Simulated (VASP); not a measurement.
# LiGa27As27 (a cell with a defect) in VASP: single point with PBE

Aim: the single point of LiGa27As27 (a cell with a defect) with PBE.

Program: VASP 6.6.1. These are calculated values, not measurements. Logs are shortened: lines on timing, memory, paths and dates and some standing lists are left out, and cuts for length are marked.

### Step 1. The cell of the first run

The cell holds a defect, 55 atoms: a = 12.017 Å, b = 12.017 Å, c = 12.017 Å, α = 60.00°, β = 60.00°, γ = 60.00°.

### Step 2. Single point, PBE

Input file INCAR:

```
SYSTEM = LiGa27As27
  ALGO = Normal
  EDIFF = 1E-6
  ENCUT = 650
  GGA = PE
  GGA_COMPAT = .FALSE.
  ISIF = 2
  ISMEAR = -1
  LASPH = .TRUE.
  LCHARG = .FALSE.
  LREAL = Auto
  LWAVE = .FALSE.
  NBANDS = 278
  NELECT = 488.0
  NELM = 120
  PREC = Accurate
  SIGMA = 0.01
```

Input file KPOINTS:

```
Automatic mesh
0
Gamma
  1 1 1
  0.25 0.25 0.25
```

Input file POSCAR:

```
LiGa27As27
1.0
    0.0000000000      8.4974613100      8.4974613100
    8.4974613100      0.0000000000      8.4974613100
    8.4974613100      8.4974613100      0.0000000000
Ga As Li
27 27 1
Direct
    0.0006276581     -0.0015360470     -0.0000767876
    0.0007992387     -0.0019089819      0.3312975955
   -0.0050209114      0.0004829678      0.6670326340
    0.0049405933      0.3310956528     -0.0023256946
    0.0004544887      0.3337454443      0.3320587052
    0.0006333068      0.3333608000      0.6650200917
    0.0004574307      0.6654946452      0.0003013841
   -0.0002476034      0.6658964123      0.3324577656
    0.0008113600      0.6647334179      0.6646536294
    0.3353261517     -0.0053831372     -0.0004497814
    0.3296342752     -0.0004225380      0.3337206722
    0.3295964404     -0.0009080359      0.6656397474
    0.3349964061      0.3340602442      0.0006118298
    0.3329566793      0.3331612109      0.3321281965
    0.3353359193      0.3330252292      0.6611606449
    0.3329573265      0.6655633717     -0.0002859678
    0.3331211402      0.6651327725      0.3316810630
    0.3296287441      0.6671767359      0.6661285405
    0.6689716249     -0.0048231464      0.0059188854
    0.6672209844     -0.0012047716      0.3316891242
    0.6690460589     -0.0063817884      0.6602629651
    0.6725622855      0.3347304443      0.0012948573
    0.6728899717      0.3340424153      0.3236241272
    0.6689570323      0.3393975441      0.6617155754
    0.6728918546      0.6570957250      0.0005626975
    0.6670624664      0.6657271264      0.3322732987
    0.6672129232      0.6651388919      0.6653453065
    0.2501803683      0.2490561502      0.2494542691
    0.2502364439      0.2486108995      0.5816621365
    0.2574327108      0.2468752047      0.9134275776
    0.2495075791      0.5823519307      0.2489071645
    0.2503600690      0.5819764068      0.5812305370
    0.2501796033      0.5828955637      0.9156082289
    0.2503731317      0.9146797751      0.2485138706
    0.2446008195      0.9167741653      0.5833155126
    0.2502266174      0.9151010774      0.9151580356
    0.5832895049      0.2485854213      0.2500319710
    0.5883394837      0.2503625403      0.5754795252
    0.5882220369      0.2516328021      0.9181712885
    0.5835719421      0.5826602581      0.2491678306
    0.5796754843      0.5868058492      0.5817563411
    0.5832900344      0.5834691467      0.9151358525
    0.5796786617      0.9152131109      0.2533356636
    0.5794824855      0.9146523552      0.5811939378
    0.5883557239      0.9089410023      0.9168383021
    0.9216975770      0.2479601169      0.2469941814
    0.9170959085      0.2503717196      0.5818090627
    0.9214113150      0.2482643843      0.9148237004
    0.9163067316      0.5828970347      0.2494548575
    0.9163876970      0.5825969451      0.5820080633
    0.9217006956      0.5804215895      0.9145230224
    0.9163894034      0.9154468866      0.2491532968
    0.9171636934      0.9145139609      0.5810730782
    0.9171082651      0.9152493570      0.9169212681
    0.5354759303      0.1540039963      0.8205229475
```

Potentials or basis: VASP PAW PBE potentials, release 64 (Ga_d, As, Li_sv).

Started as:

```sh
$ cat potpaw_PBE.64/Ga_d/POTCAR potpaw_PBE.64/As/POTCAR potpaw_PBE.64/Li_sv/POTCAR > POTCAR
$ mpirun -np 1 vasp_std > vasp.out
```

OUTCAR:

```text
SYSTEM = LiGa27As27
   EDIFF = 1E-6
   ENCUT = 650
   GGA = PE
   ISIF = 2
   ISMEAR = -1
   LASPH = .TRUE.
   LREAL = Auto
   NELECT = 488.0
   NELM = 120
   PREC = Accurate

 ion  position               nearest neighbor table
   1  0.001  0.998  1.000-  52 2.45  36 2.45  54 2.45  48 2.45
   2  0.001  0.998  0.331-  52 2.45  34 2.45  53 2.45  46 2.45
   3  0.995  0.000  0.667-  35 2.45  53 2.45  47 2.45  54 2.45
   4  0.005  0.331  0.998-  48 2.45  46 2.45  51 2.45  30 2.48
   5  0.000  0.334  0.332-  49 2.44  46 2.45  28 2.45  47 2.45
   6  0.001  0.333  0.665-  50 2.45  29 2.45  47 2.45  48 2.45
[... 10 lines left out ...]
  17  0.333  0.665  0.332-  31 2.44  34 2.45  32 2.45  40 2.46
[... 22 lines left out ...]
  40  0.584  0.583  0.249-  25 2.44  23 2.44  26 2.45  17 2.46
  41  0.580  0.587  0.582-  24 2.43  27 2.45  26 2.45  18 2.45
  42  0.583  0.583  0.915-  25 2.44  22 2.44  27 2.45  16 2.46
  43  0.580  0.915  0.253-  19 2.43  26 2.45  20 2.45  11 2.45
  44  0.579  0.915  0.581-  21 2.43  20 2.45  27 2.45  12 2.45
  45  0.588  0.909  0.917-  55 2.42  25 2.47  10 2.48  19 2.51  21 2.52
  46  0.922  0.248  0.247-  23 2.44   4 2.45   5 2.45   2 2.45
  47  0.917  0.250  0.582-  24 2.44   6 2.45   5 2.45   3 2.45
  48  0.921  0.248  0.915-  22 2.44   4 2.45   1 2.45   6 2.45
  49  0.916  0.583  0.249-   5 2.44   7 2.44  26 2.45   8 2.45
  50  0.916  0.583  0.582-  27 2.44   9 2.45   6 2.45   8 2.45
  51  0.922  0.580  0.915-  25 2.44   4 2.45   7 2.45   9 2.45
  52  0.916  0.915  0.249-  20 2.44   2 2.45   1 2.45   8 2.45
  53  0.917  0.915  0.581-  21 2.44   2 2.45   9 2.45   3 2.45
  54  0.917  0.915  0.917-  19 2.44   1 2.45   7 2.45   3 2.45
  55  0.535  0.154  0.821-  38 2.42  45 2.42  39 2.45  24 2.73  19 2.73  30 2.73  21 2.74

  LATTYP: Found a face centered cubic cell.
 ALAT       =    16.9949226200

  Lattice vectors:

 A1 = (   0.0000000000,   8.4974613100,   8.4974613100)
 A2 = (   8.4974613100,   0.0000000000,   8.4974613100)
 A3 = (   8.4974613100,   8.4974613100,   0.0000000000)

Analysis of symmetry for initial positions (statically):
=====================================================================
 Subroutine PRICEL returns:
 Original cell was already a primitive cell.

 Routine SETGRP: Setting up the symmetry group for a
 face centered cubic supercell.

 Subroutine GETGRP returns: Found  1 space group operations
 (whereof  1 operations were pure point group operations)
 out of a pool of 48 trial point group operations.

The static configuration has the point symmetry C_1 .

Analysis of symmetry for dynamics (positions and initial velocities):
=====================================================================
 Subroutine PRICEL returns:
 Original cell was already a primitive cell.

 Routine SETGRP: Setting up the symmetry group for a
 face centered cubic supercell.

 Subroutine GETGRP returns: Found  1 space group operations
 (whereof  1 operations were pure point group operations)
 out of a pool of 48 trial point group operations.

The dynamic configuration has the point symmetry C_1 .

 Subroutine INISYM returns: Found  1 space group operations
 (whereof  1 operations are pure point group operations),
 and found     1 'primitive' translations

----------------------------------------------------------------------------------------

                                     Primitive cell

  volume of cell :    1227.1498

  direct lattice vectors                    reciprocal lattice vectors
     0.000000000  8.497461310  8.497461310    -0.058841103  0.058841103  0.058841103
     8.497461310  0.000000000  8.497461310     0.058841103 -0.058841103  0.058841103
     8.497461310  8.497461310  0.000000000     0.058841103  0.058841103 -0.058841103

  length of vectors
    12.017225030 12.017225030 12.017225030     0.101915781  0.101915781  0.101915781

  position of ions in fractional coordinates (direct lattice)
     0.000627658  0.998463953  0.999923212
     0.000799239  0.998091018  0.331297595
     0.994979089  0.000482968  0.667032634
     0.004940593  0.331095653  0.997674305
     0.000454489  0.333745444  0.332058705
     0.000633307  0.333360800  0.665020092
[... 47 lines left out ...]
     0.917108265  0.915249357  0.916921268
     0.535475930  0.154003996  0.820522948

  ion indices of the primitive-cell ions
   primitive index   ion index
                 1           1
                 2           2
                 3           3
                 4           4
                 5           5
                 6           6
[... 47 lines left out ...]
                54          54
                55          55

----------------------------------------------------------------------------------------

 KPOINTS: Automatic mesh

Automatic generation of k-mesh.
 Grid dimensions read from file:
 generate k-points for:    1    1    1

 Generating k-lattice:

  Cartesian coordinates                     Fractional coordinates (reciprocal lattice)
    -0.058841103  0.058841103  0.058841103     1.000000000  0.000000000  0.000000000
     0.058841103 -0.058841103  0.058841103     0.000000000  1.000000000  0.000000000
     0.058841103  0.058841103 -0.058841103     0.000000000  0.000000000  1.000000000

  Length of vectors
     0.101915781  0.101915781  0.101915781

  Shift w.r.t. Gamma in fractional coordinates (k-lattice)
     0.250000000  0.250000000  0.250000000

 Subroutine IBZKPT returns following result:
 ===========================================

 Found      4 irreducible k-points:

 Following reciprocal coordinates:
            Coordinates               Weight
  0.250000  0.250000  0.250000      2.000000
  0.250000  0.000000  0.000000      2.000000
  0.000000  0.000000 -0.250000      2.000000
  0.000000  0.250000  0.000000      2.000000
   k-points           NKPTS =      4   k-points in BZ     NKDIM =      4   number of bands    NBANDS=    278
   number of dos      NEDOS =    301   number of ions     NIONS =     55
   total plane-waves  NPLWV = ******
   dimension x,y,z NGX =   100 NGY =  100 NGZ =  100
   dimension x,y,z NGXF=   200 NGYF=  200 NGZF=  200
   ions per type =              27  27   1
   NGX,Y,Z   is equivalent  to a cutoff of  13.83, 13.83, 13.83 a.u.
   NGXF,Y,Z  is equivalent  to a cutoff of  27.67, 27.67, 27.67 a.u.
 SYSTEM =  LiGa27As27
   PREC   = accura    normal or accurate (medium, high low for compatibility)
   ISTART =      0    job   : 0-new  1-cont  2-samecut
   ICHARG =      2    charge: 1-file 2-atom 10-const
   ISPIN  =      1    spin polarized calculation?
   LNONCOLLINEAR =      F non collinear calculations
   LSORBIT =      F    spin-orbit coupling
   LASPH  =      T    aspherical Exc in radial PAW
   ENCUT  =  650.0 eV  47.77 Ry    6.91 a.u.  24.98 24.98 24.98*2*pi/ulx,y,z
   NELM   =    120;   NELMIN=  2; NELMDL= -5     # of ELM steps
   EDIFF  = 0.1E-05   stopping-criterion for ELM
   LREAL  =      T    real-space projection
   EDIFFG = 0.1E-04   stopping-criterion for IOM
   NSW    =      0    number of steps for IOM
   IBRION =     -1    ionic relax: 0-MD 1-quasi-New 2-CG
   NFREE  =      0    steps in history (QN), initial steepest desc. (CG)
   ISIF   =      2    stress and relaxation
   ISYM   =      2    0-nonsym 1-usesym 2-fastsym
   POTIM  = 0.5000    time-step for ionic-motion
   TEBEG  =    0.0;   TEEND  =   0.0 temperature during run
   PSTRESS=    0.0 pullay stress
   NELECT =     488.0000    total number of electrons
   NUPDOWN=      -1.0000    fix difference up-down
   EMIN   =  10.00;   EMAX   =-10.00  energy-range for DOS
   EFERMI =   0.00;   METHOD = LEGACY
   ISMEAR =    -1;   SIGMA  =   0.01  broadening in eV -4-tet -1-fermi 0-gaus
   EFERMI_NEDOS =   21; number of points for ismear=-14 and -15
   IALGO  =     38    algorithm
   IMIX   =      4    mixing-type and parameters
     AMIX     =   0.40;   BMIX     =  1.00
     AMIX_MAG =   1.60;   BMIX_MAG =  1.00
  volume/ion in A,a.u.               =      22.31       150.57
  Fermi-wavevector in a.u.,A,eV,Ry     =   1.203877  2.274998 19.719205  1.449321
  Thomas-Fermi vector in A             =   2.339618
   LORBIT       =      0    0 simple, 1 ext, 2 COOP (PROOUT), +10 PAW based schemes
   GGA     = PE    functional components
   LHFCALC =     F    Hartree Fock is set to
   AEXX    =    0.0000 exact exchange contribution
   IVDW    =     0    specifies the selected vdW correction
   LEPSILON=     F    determine dielectric tensor
   LRPA    =     F    only Hartree local field effects (RPA)
 non-spin polarized calculation
  energy-cutoff  :      650.00
  volume of cell :     1227.15
 maximum number of plane-waves:     46115
 NGX is ok and might be reduce to   100
   NGX = 49   NGY = 49   NGZ = 49

 number of electron     488.0000022 magnetization

 Free energy of the ion-electron system (eV)
  ---------------------------------------------------
  ext. energy  EPLUGINS =         0.00000000
  ---------------------------------------------------
  free energy    TOTEN  =      -222.56189873 eV

  energy without entropy =     -222.56189873  energy(sigma->0) =     -222.56189873

 E-fermi :   4.2385     XC(G=0):  -9.5493

 val. band max:        3.8570999612   @ k =   0.2500   0.2500   0.2500
 cond. band min:       4.9893505483   @ k =   0.0000   0.2500   0.0000
 fundamental gap:      1.1322505871
 Fermi energy:         4.2384880542

 k-point     1 :       0.2500    0.2500    0.2500
  band No.  band energies     occupation
      1     -42.5606      2.00000
      2     -11.0155      2.00000
      3     -11.0109      2.00000
      4     -11.0050      2.00000
      5     -10.9939      2.00000
      6     -10.9928      2.00000
[... 1025 lines left out ...]
    255       5.8511      0.00000
    256       5.8553      0.00000
 [bands above 256 left out]

------------------------ aborting loop because EDIFF is reached ----------------------------------------

  FORCE on cell =-STRESS in cart. coord.  units (eV):
  Direction    XX          YY          ZZ          XY          YZ          ZX
  --------------------------------------------------------------------------------------
  -------------------------------------------------------------------------------------
  Total       24.2224592     24.2881298     24.2763607      0.4118294     -0.3093370      0.4006902
  in kB       31.6250509     31.7107909     31.6954250      0.5376880     -0.4038730      0.5231446
  external PRESSURE =      31.6770889 kB  Pullay stress =       0.0000000 kB

 VOLUME and BASIS-vectors are now :
 -----------------------------------------------------------------------------
  energy-cutoff  :      650.00
  volume of cell :     1227.15
      direct lattice vectors                 reciprocal lattice vectors
     0.000000000  8.497461310  8.497461310    -0.058841103  0.058841103  0.058841103
     8.497461310  0.000000000  8.497461310     0.058841103 -0.058841103  0.058841103
     8.497461310  8.497461310  0.000000000     0.058841103  0.058841103 -0.058841103

 POSITION                                       TOTAL-FORCE (eV/Angst)
 -----------------------------------------------------------------------------------
     16.98122      8.50214      8.48974         0.003573      0.005340      0.003397
     11.29643      2.82198      8.48803         0.000079     -0.004677      0.002259
      5.67219     14.12288      8.45890        -0.000749      0.014522      0.014886
     11.29117      8.51968      2.85545         0.005050      0.001895      0.002383
      5.65765      2.82552      2.83985        -0.010514      0.008096      0.010412
      8.48370      5.65636      2.83810         0.004231      0.003007      0.006025
[... 47 lines left out ...]
     15.56880     15.58459     15.57039        -0.026351     -0.002025      0.018662
      8.28101     11.52255      5.85883         0.322507     -0.254936     -0.254242
 -----------------------------------------------------------------------------------
    total drift:                               -0.007293      0.009902      0.001616

  FREE ENERGIE OF THE ION-ELECTRON SYSTEM (eV)
  ---------------------------------------------------
  free  energy   TOTEN  =      -222.5618987256 eV

  energy  without entropy=     -222.5618987256  energy(sigma->0) =     -222.56189873
```

Wall time 2.5 h (1 thread of AMD EPYC 7R13, shared host); peak memory 2.5 GiB.

Results:

| Item | Value |
| --- | --- |
| Free energy | -222.5619 eV |
| Largest force | 0.483 eV/Å |

Forces on the atoms (eV/Å):
```
Ga   0.004  0.005  0.003
Ga   0.000 -0.005  0.002
Ga  -0.001  0.015  0.015
Ga   0.005  0.002  0.002
Ga  -0.011  0.008  0.010
Ga   0.004  0.003  0.006
Ga  -0.010  0.010  0.008
Ga  -0.002  0.002  0.002
Ga   0.001  0.000 -0.006
Ga   0.003  0.007  0.009
Ga  -0.011  0.017  0.020
Ga   0.003  0.012  0.013
Ga  -0.004  0.024  0.024
Ga  -0.005  0.006  0.007
Ga   0.003  0.008  0.007
Ga  -0.004  0.006  0.006
Ga  -0.013  0.007  0.008
Ga  -0.011  0.020  0.017
Ga  -0.010  0.005  0.045
Ga   0.003  0.007 -0.004
Ga   0.061  0.030  0.039
Ga   0.037  0.037  0.038
Ga   0.002  0.008 -0.006
Ga  -0.010  0.045  0.007
Ga   0.000 -0.005  0.008
Ga  -0.004  0.008  0.009
Ga   0.004 -0.004  0.008
As   0.006  0.010 -0.008
As  -0.010  0.008  0.001
As  -0.016 -0.027 -0.024
As   0.001  0.006  0.000
As   0.006  0.007  0.017
As   0.004 -0.005  0.009
As   0.008  0.014  0.004
As  -0.002  0.027  0.025
As  -0.010  0.002  0.010
As  -0.012 -0.008 -0.001
As  -0.067 -0.032 -0.011
As  -0.118 -0.090 -0.093
As   0.016 -0.007 -0.008
As  -0.010  0.016 -0.009
As  -0.012  0.000 -0.005
As  -0.012 -0.013  0.021
As   0.023  0.039  0.036
As  -0.057 -0.003 -0.036
As  -0.004  0.012 -0.018
As  -0.027  0.020 -0.003
As  -0.028 -0.008 -0.006
As   0.005  0.001 -0.002
As  -0.006  0.003 -0.001
As  -0.005 -0.016  0.014
As  -0.005  0.001  0.005
As  -0.003  0.019  0.019
As  -0.026 -0.002  0.019
Li   0.323 -0.255 -0.254
```

Caveat: the cell carries a net charge on a neutralising background, which shifts energy and pressure; the cell is charged against a uniform background, so pressure and absolute levels hang on convention.
